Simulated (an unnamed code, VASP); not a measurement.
## Ga3Se in VASP and in the unnamed code

File INCAR:

```
ALGO = Normal
EDIFF = 1E-6
EDIFFG = -0.01
ENCUT = 600
GGA = PE
IBRION = 2
ISIF = 3
ISMEAR = 0
LASPH = T
LCHARG = F
LREAL = F
LWAVE = F
NELM = 80
NSW = 100
PREC = Accurate
SIGMA = 0.1
```

Contents of KPOINTS:

```
k-points
0
Gamma
  10 10 10
```

Contents of POSCAR:

```
Ga3Se
1.0
    4.4387639942      0.0000000000      0.0000000000
    0.0000000000      4.4387639942      0.0000000000
    0.0000000000      0.0000000000      4.4387639942
Ga Se
3 1
Direct
    0.5000000000      0.0000000000      0.0000000000
    0.0000000000      0.5000000000      0.0000000000
    0.0000000000      0.0000000000      0.5000000000
    0.5000000000      0.5000000000      0.5000000000
```

Input for the unnamed code:

```yaml
crystal:
  lattice:
    - [4.4387639942, 0.0, 0.0]
    - [0.0, 4.4387639942, 0.0]
    - [0.0, 0.0, 4.4387639942]
  atoms:
    - { symbol: Ga, position: [0.5, 0.0, 0.0] }
    - { symbol: Ga, position: [0.0, 0.5, 0.0] }
    - { symbol: Ga, position: [0.0, 0.0, 0.5] }
    - { symbol: Se, position: [0.5, 0.5, 0.5] }
basis:
  ecutwfc: 420
kpoints:
  mp_grid: { grid: [10, 10, 10] }
hamiltonian:
  xc: pbe
scf:
  occupations: { method: gaussian, width: 0.1 }
output:
  forces: true
  stress: true
  eigenvalues: true
  write_density: true
  write_potential: true
  elf: true
  volumetric_format: npy
relax:
  adjacent_minimum: "off"
  f_tol: 0.01
  max_steps: 80
  cell: { stress_tol: 0.05 }
```

Alike in both runs: task relaxation of cell and atoms; functional PBE; k mesh 10 × 10 × 10; occupations gaussian, width 0.1 eV; no spin polarisation.

|  | VASP | unnamed code |
| --- | --- | --- |
| version | VASP 6.6.1 | unnamed code |
| potentials or method | VASP PAW PBE potentials, release 64 (Ga_d, Se) | scalar-relativistic, plane waves, PAW |
| plane-wave cutoff (eV) | 600 | 420 |
| valence electrons in the cell | 45 | 55 |

The unnamed code gave:

| Item | Value |
| --- | --- |
| gap on the k mesh at the Fermi level, each at its own relaxed structure (eV) | none |
| relaxed volume (Å³/atom) | 21.42 |
| relaxed length of the cell vector where the two differ most in proportion (Å) | 4.408 |

Task: Which values does VASP return?

Result: gap on the k mesh at the Fermi level, each at its own relaxed structure (eV): none; relaxed volume (Å³/atom): 21.44; relaxed length of the cell vector where the two differ most in proportion (Å): 4.410.

A gap of «none» marks a metal or a gap that the smearing closes. VASP's potentials hold 45 valence electrons a cell and the unnamed code's 55, so a difference there can come from the potentials and not from the codes.

Cost of the runs:

- unnamed code: 21 s of wall time on 1 thread of an Intel Xeon 6975P-C (Granite Rapids), started by `dft run input.yaml --threads 1 --pin off --max-ram 2560MiB --backend cpu --events-out ev --progress --plain --runs-dir out`.

Each time is that of a single run on a shared host, so it is rough. The unnamed code's time covers its whole relaxation, of 4 steps. The unnamed code was a development build.
